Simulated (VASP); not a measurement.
# TiSe2 (P-3m1) in VASP: further runs

The runs below take TiSe2 through single point, with LDA.

All numbers are computed with VASP 6.6.1; they aren't measurements. Logs are shortened: lines on timing, memory, paths and dates and some standing lists are left out, and cuts for length are marked.

## 1. The cell of the first run

Symmetry: P-3m1, No. 164, trigonal system. Conventional cell: a = 3.536 Å, b = 3.536 Å, c = 6.004 Å, α = 90.00°, β = 90.00°, γ = 120.00°. Se (site symmetry 3m) has 3 Ti at 2.55 Å within 3.4 Å. Within 3.4 Å of Ti (site symmetry -3m) lie 6 Se at 2.55 Å.

## 2. Single point, LDA

INCAR reads:

```
SYSTEM = TiSe2
PREC = Accurate
ENCUT = 500
EDIFF = 1E-6
ISMEAR = -1
SIGMA = 0.05
LREAL = .FALSE.
LASPH = .TRUE.
NELM = 120
ALGO = Normal
ISIF = 2
LWAVE = .FALSE.
LCHARG = .FALSE.
NBANDS = 19
GGA_COMPAT = .FALSE.
```

KPOINTS reads:

```
Automatic mesh
0
G
  9 9 5
  0 0 0
```

POSCAR reads:

```
TiSe2
1.0
    3.5360000000      0.0000000000      0.0000000000
   -1.7680000000      3.0622658278      0.0000000000
    0.0000000000      0.0000000000      6.0040000000
Se Ti
2 1
Direct
    0.6666666667      0.3333333333      0.7448000000
    0.3333333333      0.6666666667      0.2552000000
    0.0000000000      0.0000000000      0.0000000000
```

Potentials or basis: VASP PAW LDA potentials, release 64 (Se, Ti_sv).

On the command line:

```console
$ cat potpaw_LDA.64/Se/POTCAR potpaw_LDA.64/Ti_sv/POTCAR > POTCAR
$ mpirun -np 1 vasp_std > vasp.out
```

OUTCAR:

```text
SYSTEM = TiSe2
   PREC = Accurate
   ENCUT = 500
   EDIFF = 1E-6
   ISMEAR = -1
   LREAL = .FALSE.
   LASPH = .TRUE.
   NELM = 120
   ISIF = 2

 ion  position               nearest neighbor table
   1  0.667  0.333  0.745-   3 2.55   3 2.55   3 2.55
   2  0.333  0.667  0.255-   3 2.55   3 2.55   3 2.55
   3  0.000  0.000  0.000-   1 2.55   2 2.55   1 2.55   2 2.55   1 2.55   2 2.55

  LATTYP: Found a hexagonal cell.
 ALAT       =     3.5360000000
 C/A-ratio  =     1.6979638009

  Lattice vectors:

 A1 = (   3.5360000000,   0.0000000000,   0.0000000000)
 A2 = (  -1.7680000000,   3.0622658278,   0.0000000000)
 A3 = (   0.0000000000,   0.0000000000,   6.0040000000)

Analysis of symmetry for initial positions (statically):
=====================================================================
 Subroutine PRICEL returns:
 Original cell was already a primitive cell.

 Routine SETGRP: Setting up the symmetry group for a
 hexagonal supercell.

 Subroutine GETGRP returns: Found 12 space group operations
 (whereof 12 operations were pure point group operations)
 out of a pool of 24 trial point group operations.

The static configuration has the point symmetry D_3d.

Analysis of symmetry for dynamics (positions and initial velocities):
=====================================================================
 Subroutine PRICEL returns:
 Original cell was already a primitive cell.

 Routine SETGRP: Setting up the symmetry group for a
 hexagonal supercell.

 Subroutine GETGRP returns: Found 12 space group operations
 (whereof 12 operations were pure point group operations)
 out of a pool of 24 trial point group operations.

The dynamic configuration has the point symmetry D_3d.

 Subroutine INISYM returns: Found 12 space group operations
 (whereof 12 operations are pure point group operations),
 and found     1 'primitive' translations

----------------------------------------------------------------------------------------

                                     Primitive cell

  volume of cell :      65.0123

  direct lattice vectors                    reciprocal lattice vectors
     3.536000000  0.000000000  0.000000000     0.282805430  0.163277791  0.000000000
    -1.768000000  3.062265828  0.000000000     0.000000000  0.326555582  0.000000000
     0.000000000  0.000000000  6.004000000     0.000000000  0.000000000  0.166555630

  length of vectors
     3.536000000  3.536000000  6.004000000     0.326555582  0.326555582  0.166555630

  position of ions in fractional coordinates (direct lattice)
     0.666666667  0.333333333  0.744800000
     0.333333333  0.666666667  0.255200000
     0.000000000  0.000000000  0.000000000

  ion indices of the primitive-cell ions
   primitive index   ion index
                 1           1
                 2           2
                 3           3

----------------------------------------------------------------------------------------

 KPOINTS: Automatic mesh

Automatic generation of k-mesh.
 Grid dimensions read from file:
 generate k-points for:    9    9    5

 Generating k-lattice:

  Cartesian coordinates                     Fractional coordinates (reciprocal lattice)
     0.031422826  0.018141977  0.000000000     0.111111111  0.000000000  0.000000000
     0.000000000  0.036283954  0.000000000     0.000000000  0.111111111  0.000000000
     0.000000000  0.000000000  0.033311126     0.000000000  0.000000000  0.200000000

  Length of vectors
     0.036283954  0.036283954  0.033311126

  Shift w.r.t. Gamma in fractional coordinates (k-lattice)
     0.000000000  0.000000000  0.000000000

 Subroutine IBZKPT returns following result:
 ===========================================

 Found     50 irreducible k-points:

 Following reciprocal coordinates:
            Coordinates               Weight
  0.000000  0.000000  0.000000      1.000000
  0.111111 -0.000000  0.000000      6.000000
  0.222222  0.000000  0.000000      6.000000
  0.333333 -0.000000  0.000000      6.000000
  0.444444  0.000000  0.000000      6.000000
  0.111111  0.111111  0.000000      6.000000
[... 16 lines left out ...]
  0.222222  0.111111  0.200000     12.000000
 -0.111111  0.333333  0.200000     12.000000
 [... further k-points ...]
   k-points           NKPTS =     50   k-points in BZ     NKDIM =     50   number of bands    NBANDS=     19
   number of dos      NEDOS =    301   number of ions     NIONS =      3
   total plane-waves  NPLWV =  37632
   dimension x,y,z NGX =    28 NGY =   28 NGZ =   48
   dimension x,y,z NGXF=    56 NGYF=   56 NGZF=   96
   ions per type =               2   1
   NGX,Y,Z   is equivalent  to a cutoff of  13.16, 13.16, 13.29 a.u.
   NGXF,Y,Z  is equivalent  to a cutoff of  26.33, 26.33, 26.58 a.u.
 SYSTEM =  TiSe2
   PREC   = accura    normal or accurate (medium, high low for compatibility)
   ISTART =      0    job   : 0-new  1-cont  2-samecut
   ICHARG =      2    charge: 1-file 2-atom 10-const
   ISPIN  =      1    spin polarized calculation?
   LNONCOLLINEAR =      F non collinear calculations
   LSORBIT =      F    spin-orbit coupling
   LASPH  =      T    aspherical Exc in radial PAW
   ENCUT  =  500.0 eV  36.75 Ry    6.06 a.u.   6.45  6.45 10.95*2*pi/ulx,y,z
   NELM   =    120;   NELMIN=  2; NELMDL= -5     # of ELM steps
   EDIFF  = 0.1E-05   stopping-criterion for ELM
   LREAL  =      F    real-space projection
   EDIFFG = 0.1E-04   stopping-criterion for IOM
   NSW    =      0    number of steps for IOM
   IBRION =     -1    ionic relax: 0-MD 1-quasi-New 2-CG
   NFREE  =      0    steps in history (QN), initial steepest desc. (CG)
   ISIF   =      2    stress and relaxation
   ISYM   =      2    0-nonsym 1-usesym 2-fastsym
   POTIM  = 0.5000    time-step for ionic-motion
   TEBEG  =    0.0;   TEEND  =   0.0 temperature during run
   PSTRESS=    0.0 pullay stress
   NELECT =      24.0000    total number of electrons
   NUPDOWN=      -1.0000    fix difference up-down
   EMIN   =  10.00;   EMAX   =-10.00  energy-range for DOS
   EFERMI =   0.00;   METHOD = LEGACY
   ISMEAR =    -1;   SIGMA  =   0.05  broadening in eV -4-tet -1-fermi 0-gaus
   EFERMI_NEDOS =   21; number of points for ismear=-14 and -15
   IALGO  =     38    algorithm
   IMIX   =      4    mixing-type and parameters
     AMIX     =   0.40;   BMIX     =  1.00
     AMIX_MAG =   1.60;   BMIX_MAG =  1.00
  volume/ion in A,a.u.               =      21.67       146.24
  Fermi-wavevector in a.u.,A,eV,Ry     =   1.174393  2.219280 18.765127  1.379198
  Thomas-Fermi vector in A             =   2.310790
   LORBIT       =      0    0 simple, 1 ext, 2 COOP (PROOUT), +10 PAW based schemes
   GGA     = CA    functional components
   LHFCALC =     F    Hartree Fock is set to
   AEXX    =    0.0000 exact exchange contribution
   IVDW    =     0    specifies the selected vdW correction
   LEPSILON=     F    determine dielectric tensor
   LRPA    =     F    only Hartree local field effects (RPA)
 non-spin polarized calculation
  energy-cutoff  :      500.00
  volume of cell :       65.01
 maximum number of plane-waves:      1678
 NGX is ok and might be reduce to    28
   NGX = 13   NGY = 13   NGZ = 21

 number of electron      24.0000002 magnetization

 Free energy of the ion-electron system (eV)
  ---------------------------------------------------
  ext. energy  EPLUGINS =         0.00000000
  ---------------------------------------------------
  free energy    TOTEN  =       -20.27867873 eV

  energy without entropy =      -20.27222835  energy(sigma->0) =      -20.27545354

 E-fermi :   4.6947     XC(G=0): -10.2950

 val. band max:        4.6629954480   @ k =   0.4444   0.0000   0.4000
 cond. band min:       4.7168213136   @ k =   0.0000   0.4444   0.2000
 fundamental gap:      0.0538258656
 Fermi energy:         4.6947498231

 k-point     1 :       0.0000    0.0000    0.0000
  band No.  band energies     occupation
      1     -52.1525      2.00000
      2     -28.7689      2.00000
      3     -28.7568      2.00000
      4     -28.7568      2.00000
      5      -9.2188      2.00000
      6      -7.7892      2.00000
[... 11 lines left out ...]
     18      10.3171      0.00000
     19      10.3678      0.00000

 k-point     2 :       0.1111   -0.0000    0.0000
  band No.  band energies     occupation
      1     -52.1516      2.00000
      2     -28.7678      2.00000
      3     -28.7664      2.00000
      4     -28.7592      2.00000
      5      -9.0866      2.00000
      6      -7.7455      2.00000
[... 11 lines left out ...]
     18      11.0745      0.00000
     19      11.2515      0.00000

 k-point     3 :       0.2222    0.0000    0.0000
  band No.  band energies     occupation
      1     -52.1492      2.00000
      2     -28.7952      2.00000
      3     -28.7654      2.00000
      4     -28.7605      2.00000
      5      -8.7196      2.00000
      6      -7.6353      2.00000
[... 11 lines left out ...]
     18      11.7572      0.00000
     19      12.2316      0.00000

 k-point     4 :       0.3333   -0.0000    0.0000
  band No.  band energies     occupation
      1     -52.1464      2.00000
      2     -28.8263      2.00000
      3     -28.7725      2.00000
      4     -28.7537      2.00000
      5      -8.2172      2.00000
      6      -7.5238      2.00000
[... 11 lines left out ...]
     18      11.3783      0.00000
     19      11.8025      0.00000

 k-point     5 :       0.4444    0.0000    0.0000
  band No.  band energies     occupation
      1     -52.1447      2.00000
      2     -28.8465      2.00000
      3     -28.7771      2.00000
      4     -28.7492      2.00000
      5      -7.7595      2.00000
      6      -7.5227      2.00000
[... 11 lines left out ...]
     18      10.9737      0.00000
     19      11.4742      0.00000

 k-point     6 :       0.1111    0.1111    0.0000
  band No.  band energies     occupation
      1     -52.1499      2.00000
      2     -28.7859      2.00000
      3     -28.7649      2.00000
      4     -28.7620      2.00000
      5      -8.8366      2.00000
      6      -7.6680      2.00000
[... 11 lines left out ...]
     18      12.0811      0.00000
     19      12.2972      0.00000

 k-point     7 :       0.2222    0.1111    0.0000
  band No.  band energies     occupation
      1     -52.1473      2.00000
      2     -28.8129      2.00000
      3     -28.7736      2.00000
      4     -28.7559      2.00000
      5      -8.3995      2.00000
      6      -7.5528      2.00000
[... 11 lines left out ...]
     18      12.2464      0.00000
     19      12.6877      0.00000

 k-point     8 :       0.3333    0.1111    0.0000
  band No.  band energies     occupation
      1     -52.1451      2.00000
      2     -28.8364      2.00000
      3     -28.7815      2.00000
      4     -28.7503      2.00000
      5      -7.9154      2.00000
      6      -7.4817      2.00000
[... 256 lines left out ...]
 k-point    20 :       0.4444    0.0000    0.2000
  band No.  band energies     occupation
      1     -52.1447      2.00000
      2     -28.8465      2.00000
      3     -28.7771      2.00000
      4     -28.7492      2.00000
      5      -7.6665      2.00000
      6      -7.6173      2.00000
[... 11 lines left out ...]
     18      10.1942      0.00000
     19      11.4971      0.00000

 k-point    21 :       0.0000    0.4444    0.2000
  band No.  band energies     occupation
      1     -52.1447      2.00000
      2     -28.8465      2.00000
      3     -28.7771      2.00000
      4     -28.7492      2.00000
      5      -7.8065      2.00000
      6      -7.4622      2.00000
[... 11 lines left out ...]
     18      10.2488      0.00000
     19      11.1038      0.00000

 k-point    22 :       0.1111    0.1111    0.2000
  band No.  band energies     occupation
      1     -52.1499      2.00000
      2     -28.7859      2.00000
      3     -28.7649      2.00000
      4     -28.7620      2.00000
      5      -8.7514      2.00000
      6      -7.7960      2.00000
[... 11 lines left out ...]
     18      12.2625      0.00000
     19      12.3950      0.00000

 k-point    23 :       0.2222    0.1111    0.2000
  band No.  band energies     occupation
      1     -52.1473      2.00000
      2     -28.8129      2.00000
      3     -28.7736      2.00000
      4     -28.7559      2.00000
      5      -8.3171      2.00000
      6      -7.6614      2.00000
[... 11 lines left out ...]
     18      11.7886      0.00000
     19      12.9006      0.00000

 k-point    24 :      -0.1111    0.3333    0.2000
  band No.  band energies     occupation
      1     -52.1473      2.00000
      2     -28.8129      2.00000
      3     -28.7736      2.00000
      4     -28.7559      2.00000
      5      -8.3436      2.00000
      6      -7.6241      2.00000
[... 11 lines left out ...]
     18      11.7801      0.00000
     19      12.2100      0.00000

 [... further k-points ...]

------------------------ aborting loop because EDIFF is reached ----------------------------------------

  FORCE on cell =-STRESS in cart. coord.  units (eV):
  Direction    XX          YY          ZZ          XY          YZ          ZX
  --------------------------------------------------------------------------------------
  -------------------------------------------------------------------------------------
  Total       -2.0057511     -2.0057511     -1.5534924     -0.0000000     -0.0000000      0.0000000
  in kB      -49.4301344    -49.4301344    -38.2845800     -0.0000000     -0.0000000      0.0000000
  external PRESSURE =     -45.7149496 kB  Pullay stress =       0.0000000 kB

 VOLUME and BASIS-vectors are now :
 -----------------------------------------------------------------------------
  energy-cutoff  :      500.00
  volume of cell :       65.01
      direct lattice vectors                 reciprocal lattice vectors
     3.536000000  0.000000000  0.000000000     0.282805430  0.163277791  0.000000000
    -1.768000000  3.062265828  0.000000000     0.000000000  0.326555582  0.000000000
     0.000000000  0.000000000  6.004000000     0.000000000  0.000000000  0.166555630

 POSITION                                       TOTAL-FORCE (eV/Angst)
 -----------------------------------------------------------------------------------
      1.76800      1.02076      4.47178        -0.000000      0.000000      0.246906
     -0.00000      2.04151      1.53222         0.000000     -0.000000     -0.246906
      0.00000      0.00000      0.00000         0.000000      0.000000      0.000000
 -----------------------------------------------------------------------------------
    total drift:                                0.000000     -0.000000     -0.000000

  FREE ENERGIE OF THE ION-ELECTRON SYSTEM (eV)
  ---------------------------------------------------
  free  energy   TOTEN  =       -20.2786787323 eV

  energy  without entropy=      -20.2722283466  energy(sigma->0) =      -20.27545354
```

Wall time 95 s (1 thread of Intel Xeon 8259CL, shared host); peak memory 0.19 GiB.

Results:

```
Free energy            : -20.2787 eV
Pressure               : -4.6 GPa
Largest force          : 0.247 eV/Å
Band gap on the k mesh : zero (bands 12 and 13 overlap by 0.60 eV)
```

Forces on the atoms (eV/Å):
```
Se   0.000  0.000  0.247
Se   0.000  0.000 -0.247
Ti   0.000  0.000  0.000
```

Stress tensor (GPa, compression positive):
```
-4.94  0.00  0.00
 0.00 -4.94  0.00
 0.00  0.00 -3.83
```

Caveat: the cell stands under tension.

## 3. Single point, LDA

This run uses another cell than the first one, of 22.10 Å³/atom.

INCAR reads:

```
SYSTEM = TiSe2
PREC     = Accurate       ! precision mode
ENCUT    = 500            ! plane-wave cutoff, eV
EDIFF    = 1E-6           ! SCF threshold, eV
ISMEAR   = -1             ! smearing method
SIGMA    = 0.05           ! smearing width, eV
LREAL    = .False.        ! projectors in reciprocal space
LASPH    = .True.         ! aspherical terms in the spheres
NELM     = 120            ! most SCF steps
ALGO     = Normal         ! electronic algorithm
ISIF     = 2              ! what is computed and relaxed
LWAVE    = .False.        ! write WAVECAR
LCHARG   = .False.        ! write CHGCAR
NBANDS   = 19             ! bands
GGA_COMPAT= .False.
```

KPOINTS reads:

```
Automatic mesh
0
Gamma
  9 9 5
  0 0 0
```

POSCAR reads:

```
TiSe2
1.0
    3.5594179010      0.0000000000      0.0000000000
   -1.7797089505      3.0825463250      0.0000000000
    0.0000000000      0.0000000000      6.0437627482
Se Ti
2 1
Direct
    0.6666666667      0.3333333333      0.7448000000
    0.3333333333      0.6666666667      0.2552000000
    0.0000000000      0.0000000000      0.0000000000
```

Potentials or basis: VASP PAW LDA potentials, release 64 (Se, Ti_sv).

On the command line:

```console
$ cat potpaw_LDA.64/Se/POTCAR potpaw_LDA.64/Ti_sv/POTCAR > POTCAR
$ mpirun -np 1 vasp_std > vasp.out
```

Wall time 96 s (1 thread of Intel Xeon 8259CL, shared host); peak memory 0.19 GiB.

It converged, with:

```yaml
Free_energy: -20.2359 eV
Pressure: -6.0 GPa
Largest_force: 0.432 eV/Å
Band_gap_on_the_k_mesh: zero (bands 12 and 13 overlap by 0.57 eV)
```

Forces in eV/Å, atoms in the order of the input:
```
Se   0.000  0.000  0.432
Se   0.000  0.000 -0.432
Ti   0.000  0.000  0.000
```

Stress tensor (GPa, compression positive):
```
-6.34  0.00  0.00
 0.00 -6.34  0.00
 0.00  0.00 -5.28
```

Levels at points of the mesh, in eV from the Fermi level:
```tsv
k point	band 9	band 10	band 11	band 12	band 13	band 14	band 15	band 16
(0.00, 0.00, 0.00)	-2.22	0.22	0.44	0.44	0.50	0.50	0.61	3.28
```

Caveat: the cell stands under tension.

(Part 1 of 2 ends here.)
